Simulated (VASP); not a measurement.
Here is a VASP 6.6.1 calculation.

POSCAR

```
LiCl
1.0
    0.0000000000      2.5387713100      2.5387713100
    2.5387713100      0.0000000000      2.5387713100
    2.5387713100      2.5387713100      0.0000000000
Li Cl
1 1
Direct
    0.0000000000      0.0000000000      0.0000000000
    0.5000000000      0.5000000000      0.5000000000
```

The input INCAR.step1:

```
  PREC = Accurate
  ENCUT = 520
  ISMEAR = -1
  SIGMA = 0.02
  LREAL = F
  LASPH = T
  NELM = 80
  GGA = PE
  ALGO = Normal
  EDIFF = 1E-4
  LWAVE = T
  LCHARG = F
```

File INCAR.step2:

```
  PREC = Accurate
  ENCUT = 520
  EDIFF = 1E-6
  ISMEAR = -1
  SIGMA = 0.02
  LREAL = F
  LASPH = T
  NELM = 80
  ALGO = Normal
  ISIF = 2
  LWAVE = F
  LCHARG = F
  METAGGA = R2SCAN
  LMIXTAU = T
  IBRION = 2
  NSW = 50
  EDIFFG = -0.01
  ISTART = 1
```

KPOINTS

```
regular mesh
0
Gamma
  10 10 10
```

Potentials or basis: VASP PAW PBE potentials, release 64 (Li_sv, Cl).

Run with:

```console
$ cat potpaw_PBE.64/Li_sv/POTCAR potpaw_PBE.64/Cl/POTCAR > POTCAR
$ cp INCAR.step1 INCAR
$ mpirun -np 1 vasp_std > vasp.out
$ cp INCAR.step2 INCAR
$ mpirun -np 1 vasp_std > vasp.out
```

Q: Estimate the band gap on the k mesh.

A: 7.50 eV.

Final structure:
```
CELL_PARAMETERS angstrom
0.00000 2.53877 2.53877
2.53877 0.00000 2.53877
2.53877 2.53877 0.00000
ATOMIC_POSITIONS crystal
Li 0.00000 0.00000 0.00000
Cl 0.50000 0.50000 0.50000
```

Caveat: the relaxation stopped at its first step, so nothing moved; the PAW data sets were made with another functional, which shifts forces and pressure a little. r2SCAN opens gaps a little over a GGA but as a rule still falls short of measured ones.

Timing: the r2SCAN relaxation behind this (2 atoms in its input) needed 37 s of wall time on one MPI rank of Intel Xeon 6975P-C (Granite Rapids). The host was shared with other jobs, which can slow a run.
